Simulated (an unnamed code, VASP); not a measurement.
**One calculation of IrO, two programs**

Contents of INCAR:

```
PREC     = Accurate       # precision mode
ENCUT    = 600            # plane-wave cutoff, eV
EDIFF    = 1E-7           # SCF threshold, eV
ISMEAR   = 0              # smearing method
SIGMA    = 0.1            # smearing width, eV
LREAL    = F              # projectors in reciprocal space
LASPH    = T              # aspherical terms in the spheres
NELM     = 100            # most SCF steps
ALGO     = Normal         # electronic algorithm
ISIF     = 3              # what is computed and relaxed
LWAVE    = F              # write WAVECAR
LCHARG   = F              # write CHGCAR
GGA      = PE             # functional
IBRION   = 2              # ionic algorithm
NSW      = 100            # ionic steps
EDIFFG   = -0.01          # ionic threshold
```

File KPOINTS:

```
regular mesh
0
Gamma
  16 16 16
```

Contents of POSCAR:

```
IrO
1.0
    0.0000000000      2.3847436051      2.3847436051
    2.3847436051      0.0000000000      2.3847436051
    2.3847436051      2.3847436051      0.0000000000
Ir O
1 1
Direct
    0.0000000000      0.0000000000      0.0000000000
    0.2500000000      0.2500000000      0.2500000000
```

Input for the unnamed code:

```yaml
crystal:
  lattice:
    - [0.0, 2.3847436044, 2.3847436044]
    - [2.3847436044, 0.0, 2.3847436044]
    - [2.3847436044, 2.3847436044, 0.0]
  atoms:
    - { symbol: Ir, position: [0.0, 0.0, 0.0] }
    - { symbol: O, position: [0.25, 0.25, 0.25] }
basis:
  ecutwfc: 420
kpoints:
  mp_grid: { grid: [16, 16, 16] }
hamiltonian:
  xc: pbe
scf:
  occupations: { method: gaussian, width: 0.1 }
output:
  forces: true
  stress: true
  eigenvalues: true
relax:
  adjacent_minimum: "off"
  f_tol: 0.01
  max_steps: 80
  cell: { stress_tol: 0.05 }
```

Alike in both runs: task relaxation of cell and atoms; functional PBE; k mesh 16 × 16 × 16; occupations gaussian, width 0.1 eV; no spin polarisation.

```csv
,VASP,unnamed code
version,VASP 6.6.1,unnamed code
potentials or method,"VASP PAW PBE potentials, release 64 (Ir, O)","scalar-relativistic, plane waves, PAW"
plane-wave cutoff (eV),600,420
valence electrons in the cell,15,23
```

VASP gave:

* gap on the k mesh at the Fermi level, each at its own relaxed structure (eV): none
* relaxed volume (Å³/atom): 13.64
* relaxed length of the cell vector where the two differ most in proportion (Å): 3.379

Task: Estimate the unnamed code's values.

Result: gap on the k mesh at the Fermi level, each at its own relaxed structure (eV): none; relaxed volume (Å³/atom): 13.56; relaxed length of the cell vector where the two differ most in proportion (Å): 3.373.

A gap of «none» marks a metal or a gap that the smearing closes. VASP's potentials hold 15 valence electrons a cell and the unnamed code's 23, so a difference there can come from the potentials and not from the codes.

Spin-orbit coupling is off throughout.

How long it took:

- unnamed code: 11 s of wall time on 1 thread of an Intel Xeon Platinum 8259CL (Skylake/Cascade Lake), started by `dft run input.yaml --threads 1 --pin off --max-ram 2560MiB --backend cpu --events-out ev --progress --plain --runs-dir out`.

Each time is that of a single run on a host shared with other jobs, which can slow it. The unnamed code's time covers its whole relaxation, of 2 steps. The unnamed code was a development build.
